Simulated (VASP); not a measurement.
Crystal: TiSi2.

```xyz
6
Lattice="0.0000 4.1175 4.2629 2.3895 0.0000 4.2629 2.3895 4.1175 0.0000" Properties=species:S:1:pos:R:3 pbc="T T T"
Ti    3.5843    6.1763    6.3943
Ti    2.3895    4.1175    4.2629
Si    1.1948    3.3975    2.1314
Si    1.1948    0.7200    2.1314
Si    2.3895    1.3387    4.2629
Si    2.3895    6.8963    4.2629
```

Base run:

| Property | Result |
| --- | --- |
| Program | VASP 6.6.1 |
| Functional | PBE |
| Potentials or basis | VASP PAW PBE potentials, release 64 (Ti_sv, Si) |
| Cutoff | 520 eV |
| k mesh | 7 × 7 × 7 |
| Occupations | fermi-dirac, width 0.05 eV |
| Spin | no spin polarisation |
| Hubbard terms | Ti d U = 4.0 eV |

Its results: band gap on the k mesh zero (bands 20 and 21 overlap by 1.94 eV); pressure 6.9 GPa; largest force 0.114 eV/Å.

After a change of settings the same cell gave: band gap on the k mesh zero (bands 20 and 21 overlap by 1.91 eV); pressure 5.7 GPa; largest force 0.081 eV/Å. Which change was it?
A. hubbard terms from Ti d U = 4.0 eV to Ti d U = 3.0 eV
B. hubbard terms from Ti d U = 4.0 eV to Ti d U = 2.0 eV
C. hubbard terms from Ti d U = 4.0 eV to Ti d U = 1.0 eV; further incar settings from ALGO = Normal; EDIFF = 1e-07; NBANDS = 29 to ALGO = Normal; EDIFF = 1e-06; NBANDS = 29

A.

Caveats: the cell stands under pressure; U without spin polarisation on a metal has little footing; the U is typed as a test and isn't derived for this compound.

Timing: 5 timed runs behind this (PBE+U single point; inputs of 6 atoms) needed 82 s to 5.2 min of wall time each (median 1.7 min), on one MPI rank of Intel Xeon 6975P-C (Granite Rapids) or Intel Xeon 8259CL. Launch command: `mpirun -np 1 vasp_std > vasp.out`. The hosts were shared with other jobs.
